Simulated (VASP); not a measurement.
# MgO in VASP: notebook

Runs on MgO. Level: LDA. Tasks: single point.

All numbers are computed with VASP 6.6.1; they aren't measurements. Logs are shortened: lines on timing, memory, paths and dates and some standing lists are left out, and cuts for length are marked.

## 1. The cell of the first run

The cell holds a slab with vacuum, 2 atoms: a = 3.333 Å, b = 3.333 Å, c = 28.000 Å, α = 90.00°, β = 90.00°, γ = 120.00°.

## 2. Single point, LDA

INCAR reads:

```
PREC = Accurate ; ENCUT = 520
EDIFF = 1E-6 ; ISMEAR = 0
SIGMA = 0.02 ; LREAL = False
LASPH = True ; NELM = 120
ALGO = Normal ; ISIF = 2
LWAVE = False ; LCHARG = True
LDIPOL = True ; IDIPOL = 3
DIPOL = 0.5 0.5 0.500 ; GGA = CA
LELF = True ; LVHAR = True
LVACPOTAV = True ; NBANDS = 11
GGA_COMPAT = False ; NELMDL = -8
```

KPOINTS reads:

```
regular mesh
0
Gamma
  9 9 1
```

POSCAR reads:

```
MgO
1.0
    3.3330000000      0.0000000000      0.0000000000
   -1.6665000000      2.8864626708      0.0000000000
    0.0000000000      0.0000000000     28.0000000000
Mg O
1 1
Direct
    0.3333333333      0.6666666667      0.5153035714
    0.6666666667      0.3333333333      0.4846964286
```

Potentials or basis: VASP PAW LDA potentials, release 64 (Mg, O).

Run with:

```console
$ cat potpaw_LDA.64/Mg/POTCAR potpaw_LDA.64/O/POTCAR > POTCAR
$ mpirun -np 1 vasp_std > vasp.out
```

OUTCAR:

```text
PREC = Accurate
   ENCUT = 520
   EDIFF = 1E-6
   ISMEAR = 0
   LREAL = False
   LASPH = True
   NELM = 120
   ISIF = 2
   GGA = CA
   NELMDL = -8

 ion  position               nearest neighbor table
   1  0.333  0.667  0.515-   2 2.11   2 2.11   2 2.11
   2  0.667  0.333  0.485-   1 2.11   1 2.11   1 2.11

  LATTYP: Found a hexagonal cell.
 ALAT       =     3.3330000000
 C/A-ratio  =     8.4008400840

  Lattice vectors:

 A1 = (   3.3330000000,   0.0000000000,   0.0000000000)
 A2 = (  -1.6665000000,   2.8864626708,   0.0000000000)
 A3 = (   0.0000000000,   0.0000000000,  28.0000000000)

Analysis of symmetry for initial positions (statically):
=====================================================================
 Subroutine PRICEL returns:
 Original cell was already a primitive cell.

 Routine SETGRP: Setting up the symmetry group for a
 hexagonal supercell.

 Subroutine GETGRP returns: Found  6 space group operations
 (whereof  6 operations were pure point group operations)
 out of a pool of 24 trial point group operations.

The static configuration has the point symmetry C_3v.

Analysis of symmetry for dynamics (positions and initial velocities):
=====================================================================
 Subroutine PRICEL returns:
 Original cell was already a primitive cell.

 Routine SETGRP: Setting up the symmetry group for a
 hexagonal supercell.

 Subroutine GETGRP returns: Found  6 space group operations
 (whereof  6 operations were pure point group operations)
 out of a pool of 24 trial point group operations.

The dynamic configuration has the point symmetry C_3v.

 Subroutine INISYM returns: Found  6 space group operations
 (whereof  6 operations are pure point group operations),
 and found     1 'primitive' translations

----------------------------------------------------------------------------------------

                                     Primitive cell

  volume of cell :     269.3762

  direct lattice vectors                    reciprocal lattice vectors
     3.333000000  0.000000000  0.000000000     0.300030003  0.173222403  0.000000000
    -1.666500000  2.886462671  0.000000000     0.000000000  0.346444806  0.000000000
     0.000000000  0.000000000 28.000000000     0.000000000  0.000000000  0.035714286

  length of vectors
     3.333000000  3.333000000 28.000000000     0.346444806  0.346444806  0.035714286

  position of ions in fractional coordinates (direct lattice)
     0.333333333  0.666666667  0.515303571
     0.666666667  0.333333333  0.484696429

  ion indices of the primitive-cell ions
   primitive index   ion index
                 1           1
                 2           2

----------------------------------------------------------------------------------------

 KPOINTS: regular mesh

Automatic generation of k-mesh.
 Grid dimensions read from file:
 generate k-points for:    9    9    1

 Generating k-lattice:

  Cartesian coordinates                     Fractional coordinates (reciprocal lattice)
     0.033336667  0.019246934  0.000000000     0.111111111  0.000000000  0.000000000
     0.000000000  0.038493867  0.000000000     0.000000000  0.111111111  0.000000000
     0.000000000  0.000000000  0.035714286     0.000000000  0.000000000  1.000000000

  Length of vectors
     0.038493867  0.038493867  0.035714286

  Shift w.r.t. Gamma in fractional coordinates (k-lattice)
     0.000000000  0.000000000  0.000000000

 Subroutine IBZKPT returns following result:
 ===========================================

 Found     12 irreducible k-points:

 Following reciprocal coordinates:
            Coordinates               Weight
  0.000000  0.000000  0.000000      1.000000
  0.111111  0.000000  0.000000      6.000000
  0.222222  0.000000  0.000000      6.000000
  0.333333  0.000000  0.000000      6.000000
  0.444444  0.000000  0.000000      6.000000
  0.111111  0.111111  0.000000      6.000000
  0.222222  0.111111  0.000000     12.000000
  0.333333  0.111111  0.000000     12.000000
  0.444444  0.111111  0.000000      6.000000
  0.222222  0.222222  0.000000      6.000000
  0.333333  0.222222  0.000000     12.000000
  0.333333  0.333333  0.000000      2.000000
   k-points           NKPTS =     12   k-points in BZ     NKDIM =     12   number of bands    NBANDS=     11
   number of dos      NEDOS =    301   number of ions     NIONS =      2
   total plane-waves  NPLWV = 164640
   dimension x,y,z NGX =    28 NGY =   28 NGZ =  210
   dimension x,y,z NGXF=    56 NGYF=   56 NGZF=  420
   ions per type =               1   1
   NGX,Y,Z   is equivalent  to a cutoff of  13.97, 13.97, 12.47 a.u.
   NGXF,Y,Z  is equivalent  to a cutoff of  27.93, 27.93, 24.94 a.u.
 SYSTEM =  unknown system
   PREC   = accura    normal or accurate (medium, high low for compatibility)
   ISTART =      0    job   : 0-new  1-cont  2-samecut
   ICHARG =      2    charge: 1-file 2-atom 10-const
   ISPIN  =      1    spin polarized calculation?
   LNONCOLLINEAR =      F non collinear calculations
   LSORBIT =      F    spin-orbit coupling
   LASPH  =      T    aspherical Exc in radial PAW
   ENCUT  =  520.0 eV  38.22 Ry    6.18 a.u.   6.20  6.20 52.06*2*pi/ulx,y,z
   NELM   =    120;   NELMIN=  2; NELMDL= -8     # of ELM steps
   EDIFF  = 0.1E-05   stopping-criterion for ELM
   LREAL  =      F    real-space projection
   EDIFFG = 0.1E-04   stopping-criterion for IOM
   NSW    =      0    number of steps for IOM
   IBRION =     -1    ionic relax: 0-MD 1-quasi-New 2-CG
   NFREE  =      0    steps in history (QN), initial steepest desc. (CG)
   ISIF   =      2    stress and relaxation
   ISYM   =      2    0-nonsym 1-usesym 2-fastsym
   POTIM  = 0.5000    time-step for ionic-motion
   TEBEG  =    0.0;   TEEND  =   0.0 temperature during run
   PSTRESS=    0.0 pullay stress
   NELECT =       8.0000    total number of electrons
   NUPDOWN=      -1.0000    fix difference up-down
   EMIN   =  10.00;   EMAX   =-10.00  energy-range for DOS
   EFERMI =   0.00;   METHOD = LEGACY
   ISMEAR =     0;   SIGMA  =   0.02  broadening in eV -4-tet -1-fermi 0-gaus
   EFERMI_NEDOS =   21; number of points for ismear=-14 and -15
   IALGO  =     38    algorithm
   IMIX   =      4    mixing-type and parameters
     AMIX     =   0.40;   BMIX     =  1.00
     AMIX_MAG =   1.60;   BMIX_MAG =  1.00
  volume/ion in A,a.u.               =     134.69       908.92
  Fermi-wavevector in a.u.,A,eV,Ry     =   0.506973  0.958041  3.496995  0.257022
  Thomas-Fermi vector in A             =   1.518261
   LORBIT       =      0    0 simple, 1 ext, 2 COOP (PROOUT), +10 PAW based schemes
   GGA     = CA    functional components
   LHFCALC =     F    Hartree Fock is set to
   AEXX    =    0.0000 exact exchange contribution
   IVDW    =     0    specifies the selected vdW correction
   LEPSILON=     F    determine dielectric tensor
   LRPA    =     F    only Hartree local field effects (RPA)
 non-spin polarized calculation
 Gauss-broadening in eV      SIGMA  =   0.02
  energy-cutoff  :      520.00
  volume of cell :      269.38
 maximum number of plane-waves:      7305
 NGX is ok and might be reduce to    28
   NGX = 13   NGY = 13   NGZ =105

 number of electron       8.0000002 magnetization

 dipolmoment           0.000000      0.000000     -0.303752 electrons x Angstroem

 Free energy of the ion-electron system (eV)
  ---------------------------------------------------
  ext. energy  EPLUGINS =         0.00000000
  ---------------------------------------------------
  free energy    TOTEN  =       -10.03439585 eV

  energy without entropy =      -10.03439585  energy(sigma->0) =      -10.03439585

 E-fermi :  -5.1708     XC(G=0):  -1.5285

 val. band max:       -5.2904059624   @ k =   0.0000   0.0000   0.0000
 cond. band min:      -4.6422679724   @ k =   0.0000   0.0000   0.0000
 fundamental gap:      0.6481379899
 Fermi energy:        -5.1708075943

 k-point     1 :       0.0000    0.0000    0.0000
  band No.  band energies     occupation
      1     -20.3353      2.00000
      2      -7.5683      2.00000
      3      -5.2904      2.00000
      4      -5.2904      2.00000
      5      -4.6423      0.00000
      6      -2.2633      0.00000
      7      -1.6770      0.00000
      8      -0.7280      0.00000
      9       0.4806      0.00000
     10       1.6922      0.00000
     11       2.8921      0.00000

 k-point     2 :       0.1111    0.0000    0.0000
  band No.  band energies     occupation
      1     -20.2958      2.00000
      2      -7.4484      2.00000
      3      -5.6020      2.00000
      4      -5.3341      2.00000
      5      -4.4649      0.00000
      6      -2.0334      0.00000
      7      -1.4464      0.00000
      8      -0.4868      0.00000
      9       0.7440      0.00000
     10       1.9628      0.00000
     11       3.0951      0.00000

 k-point     3 :       0.2222    0.0000    0.0000
  band No.  band energies     occupation
      1     -20.1942      2.00000
      2      -7.1758      2.00000
      3      -6.1388      2.00000
      4      -5.4417      2.00000
      5      -4.0488      0.00000
      6      -1.3702      0.00000
      7      -0.7769      0.00000
      8       0.1960      0.00000
      9       1.4598      0.00000
     10       2.6780      0.00000
     11       3.5506      0.00000
[... 99 lines left out ...]
 k-point    11 :       0.3333    0.2222    0.0000
  band No.  band energies     occupation
      1     -19.9612      2.00000
      2      -7.1145      2.00000
      3      -6.2575      2.00000
      4      -5.9157      2.00000
      5      -1.8194      0.00000
      6      -0.1088      0.00000
      7       1.6294      0.00000
      8       2.0191      0.00000
      9       2.5444      0.00000
     10       3.4804      0.00000
     11       3.8514      0.00000

 k-point    12 :       0.3333    0.3333    0.0000
  band No.  band energies     occupation
      1     -19.9402      2.00000
      2      -6.7813      2.00000
      3      -6.7322      2.00000
      4      -5.8547      2.00000
      5      -0.7921      0.00000
      6      -0.5172      0.00000
      7       0.6039      0.00000
      8       3.4337      0.00000
      9       3.6402      0.00000
     10       3.7549      0.00000
     11       4.1928      0.00000

------------------------ aborting loop because EDIFF is reached ----------------------------------------

  FORCE on cell =-STRESS in cart. coord.  units (eV):
  Direction    XX          YY          ZZ          XY          YZ          ZX
  --------------------------------------------------------------------------------------
  -------------------------------------------------------------------------------------
  Total       -2.8690620     -2.8690620     -3.7174824      0.0000000      0.0000000      0.0000000
  in kB      -17.0644082    -17.0644082    -22.1105837      0.0000000      0.0000000      0.0000000
  external PRESSURE =     -18.7464667 kB  Pullay stress =       0.0000000 kB

 VOLUME and BASIS-vectors are now :
 -----------------------------------------------------------------------------
  energy-cutoff  :      520.00
  volume of cell :      269.38
      direct lattice vectors                 reciprocal lattice vectors
     3.333000000  0.000000000  0.000000000     0.300030003  0.173222403  0.000000000
    -1.666500000  2.886462671  0.000000000     0.000000000  0.346444806  0.000000000
     0.000000000  0.000000000 28.000000000     0.000000000  0.000000000  0.035714286

 POSITION                                       TOTAL-FORCE (eV/Angst)
 -----------------------------------------------------------------------------------
     -0.00000      1.92431     14.42850         0.000000      0.000000     -4.351228
      1.66650      0.96215     13.57150        -0.000000      0.000000      4.351228
 -----------------------------------------------------------------------------------
    total drift:                                0.000000     -0.000000     -0.000072

  FREE ENERGIE OF THE ION-ELECTRON SYSTEM (eV)
  ---------------------------------------------------
  free  energy   TOTEN  =       -10.0343958524 eV

  energy  without entropy=      -10.0343958524  energy(sigma->0) =      -10.03439585

 vacuum level on the upper side and lower side of the slab        -2.193         3.520
```

Wall time 84 s (1 thread of AMD EPYC 7R43 (Zen 3), shared host); peak memory 0.29 GiB.

What came out:

```yaml
Free_energy: -10.0344 eV
Largest_force: 4.351 eV/Å
Band_gap_on_the_k_mesh: 0.65 eV, direct
```

Forces in eV/Å, atoms in the order of the input:
```
Mg   0.000  0.000 -4.351
O    0.000  0.000  4.351
```

## 3. Single point, LDA

INCAR reads:

```
SYSTEM = MgO
PREC     = Accurate       ! precision mode
ENCUT    = 520            ! plane-wave cutoff, eV
EDIFF    = 1E-6           ! SCF threshold, eV
ISMEAR   = 0              ! smearing method
SIGMA    = 0.02           ! smearing width, eV
LREAL    = .FALSE.        ! projectors in reciprocal space
LASPH    = .TRUE.         ! aspherical terms in the spheres
NELM     = 120            ! most SCF steps
ALGO     = Normal         ! electronic algorithm
ISIF     = 2              ! what is computed and relaxed
LWAVE    = .FALSE.        ! write WAVECAR
LCHARG   = .FALSE.        ! write CHGCAR
LDIPOL   = .TRUE.       
IDIPOL   = 3            
DIPOL    = 0.5 0.5 0.500
GGA      = CA             ! functional
NBANDS   = 11             ! bands
GGA_COMPAT= .FALSE.      
NELMDL   = -8
```

KPOINTS reads:

```
regular mesh
0
G
  9 9 1
  0 0 0
```

POSCAR reads:

```
MgO
1.0
    3.3330000000      0.0000000000      0.0000000000
   -1.6665000000      2.8864626708      0.0000000000
    0.0000000000      0.0000000000     28.0000000000
Mg O
1 1
Direct
    0.3333333333      0.6666666667      0.5025535714
    0.6666666667      0.3333333333      0.4974464286
```

Potentials or basis: VASP PAW LDA potentials, release 64 (Mg, O).

Run with:

```console
$ cat potpaw_LDA.64/Mg/POTCAR potpaw_LDA.64/O/POTCAR > POTCAR
$ mpirun -np 1 vasp_std > vasp.out
```

It took 72 s on 1 thread of AMD EPYC 7R43 (Zen 3), shared host; peak memory 0.29 GiB.

The run converged. Its results:

- Free energy: -11.9368 eV
- Largest force: 0.797 eV/Å
- Band gap on the k mesh: 3.09 eV, indirect (least direct gap 3.44 eV)

Forces on the atoms (eV/Å):
```
Mg   0.000  0.000 -0.797
O    0.000  0.000  0.797
```

Levels at points of the mesh, in eV from the valence-band top:
```tsv
k point	band 1	band 2	band 3	band 4	band 5	band 6	band 7	band 8	band 9
(0.00, 0.00, 0.00)	-14.99	-0.97	-0.35	-0.35	3.09	5.14	5.50	6.06	6.53
```

## 4. Single point, LDA

INCAR reads:

```
SYSTEM = MgO
  ALGO = Normal
  DIPOL = 0.5 0.5 0.500
  EDIFF = 1E-6
  ENCUT = 520
  GGA = CA
  GGA_COMPAT = .FALSE.
  IDIPOL = 3
  ISIF = 2
  ISMEAR = 0
  LASPH = .TRUE.
  LCHARG = .TRUE.
  LDIPOL = .TRUE.
  LELF = .TRUE.
  LREAL = .FALSE.
  LVACPOTAV = .TRUE.
  LVHAR = .TRUE.
  LWAVE = .FALSE.
  NBANDS = 11
  NELM = 120
  NELMDL = -8
  PREC = Accurate
  SIGMA = 0.02
```

KPOINTS reads:

```
k-points
0
G
  9 9 1
  0 0 0
```

POSCAR reads:

```
MgO
1.0
    3.3330000000      0.0000000000      0.0000000000
   -1.6665000000      2.8864626708      0.0000000000
    0.0000000000      0.0000000000     28.0000000000
Mg O
1 1
Direct
    0.3333333333      0.6666666667      0.5076607143
    0.6666666667      0.3333333333      0.4923392857
```

Run with:

```console
$ cat potpaw_LDA.64/Mg/POTCAR potpaw_LDA.64/O/POTCAR > POTCAR
$ mpirun -np 1 vasp_std > vasp.out
```

It took 86 s on 1 thread of AMD EPYC 7R43 (Zen 3), shared host; peak memory 0.29 GiB.

The run converged. Its results:

```
Free energy            : -11.4860 eV
Largest force          : 2.340 eV/Å
Band gap on the k mesh : 2.20 eV, indirect (least direct gap 2.32 eV)
```

Forces on the atoms (eV/Å):
```
Mg   0.000  0.000 -2.340
O    0.000  0.000  2.340
```

Levels at points of the mesh, in eV from the valence-band top:
```
           k point  band 1  band 2  band 3  band 4  band 5  band 6  band 7  band 8  band 9
(0.00, 0.00, 0.00)  -14.88   -1.17   -0.12   -0.12    2.20    4.30    4.80    5.67    6.62
```

(Continued in part 2 of 2.)
